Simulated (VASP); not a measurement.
Set up this calculation in VASP 6.6.1, as the native input.

| Item | Value |
| --- | --- |
| Task | single point |
| Functional | LDA |
| Potentials or basis | VASP PAW LDA potentials, release 64 (C) |
| Cutoff | 600 eV |
| k mesh | 8 × 8 × 4 |
| Occupations | fermi-dirac, width 0.02 eV |
| Spin | no spin polarisation |
| Dipole correction | no |
| Further INCAR settings | ALGO = Normal; EDIFF = 1e-06; NBANDS = 8 |

The structure of C lies in POSCAR:

```
C
1.0
    3.3419110000      0.0000000000      0.0000000000
   -1.6709560000      2.8941800000      0.0000000000
    0.0000000000      0.0000000000      5.4651050000
C
1
Direct
    0.6666666667      0.3333333333      0.9958210000
```

One way to write it, as run:

INCAR

```
SYSTEM = C
ALGO     = Normal         ! electronic algorithm
EDIFF    = 1E-6           ! SCF threshold, eV
ENCUT    = 600            ! plane-wave cutoff, eV
GGA_COMPAT= .FALSE.      
ISIF     = 2              ! what is computed and relaxed
ISMEAR   = -1             ! smearing method
LASPH    = .TRUE.         ! aspherical terms in the spheres
LCHARG   = .TRUE.         ! write CHGCAR
LELF     = .TRUE.         ! ELF
LREAL    = .FALSE.        ! projectors in reciprocal space
LVHAR    = .TRUE.       
LWAVE    = .FALSE.        ! write WAVECAR
NBANDS   = 8              ! bands
NELM     = 120            ! most SCF steps
PREC     = Accurate       ! precision mode
SIGMA    = 0.02           ! smearing width, eV
```

KPOINTS

```
k-points
0
G
  8 8 4
  0 0 0
```

Potentials or basis: VASP PAW LDA potentials, release 64 (C).

Run with:

```console
$ cat potpaw_LDA.64/C/POTCAR > POTCAR
$ mpirun -np 1 vasp_std > vasp.out
```

Results of the run:

```yaml
Pressure: -6.3 GPa
```

Caveat: the stress differs along the axes, from -9 to -0 GPa; the nearest neighbours stand farther apart than a usual bond.

It took 12 s on 1 thread of Intel Xeon 8481C, with other jobs on the host, peak memory 0.15 GiB.
